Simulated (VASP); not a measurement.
Input of a VASP 6.6.1 run:

Contents of INCAR:

```
SYSTEM = PbS
  PREC = Accurate
  ENCUT = 600
  EDIFF = 1E-6
  ISMEAR = -1
  SIGMA = 0.05
  LREAL = .False.
  LASPH = .True.
  NELM = 100
  ALGO = Normal
  ISIF = 3
  LWAVE = .False.
  LCHARG = .False.
  GGA = PE
  IVDW = 13
  IBRION = 2
  NSW = 60
  EDIFFG = -0.01
```

The input KPOINTS:

```
regular mesh
0
Gamma
  8 8 7
  0 0 0
```

Contents of POSCAR:

```
PbS
1.0
    4.0896976867      0.0000000000      0.0000000000
   -2.0448488433      3.5417820905      0.0000000000
    0.0000000000      0.0000000000      3.7881670000
Pb S
1 1
Direct
    0.0000000000      0.0000000000      0.0000000000
    0.6666666667      0.3333333333      0.5000000000
```

Potentials or basis: VASP PAW PBE potentials, release 64 (Pb_d, S).

The run is started by

```console
$ cat potpaw_PBE.64/Pb_d/POTCAR potpaw_PBE.64/S/POTCAR > POTCAR
$ mpirun -np 1 vasp_std > vasp.out
```

**Question.** What does it give for the space group after relaxing (to 0.05 Å)?

**Answer.** P-6m2 (No. 187).

**Question.** Predict the relaxed volume.

**Answer.** 26.28 Å³/atom.

Step by step:
```csv
step,energy change (eV),largest force (eV/Å),pressure (GPa),volume (Å³)
1,0.0000,0.0000,-1.87,54.87
2,-0.0124,0.0000,0.40,52.37
3,-0.0128,0.0000,0.02,52.75
4,-0.0138,0.0000,0.00,52.66
5,-0.0141,0.0000,-0.02,52.57
```

Caveat: pairwise dispersion overbinds metals, which lowers pressure and volume.

The PBE+D4 cell relaxation behind this (2 atoms in its input) needed 85 s on one MPI rank of Intel Xeon Platinum 8488C (Sapphire Rapids). The host was shared with other jobs, which can slow a run.
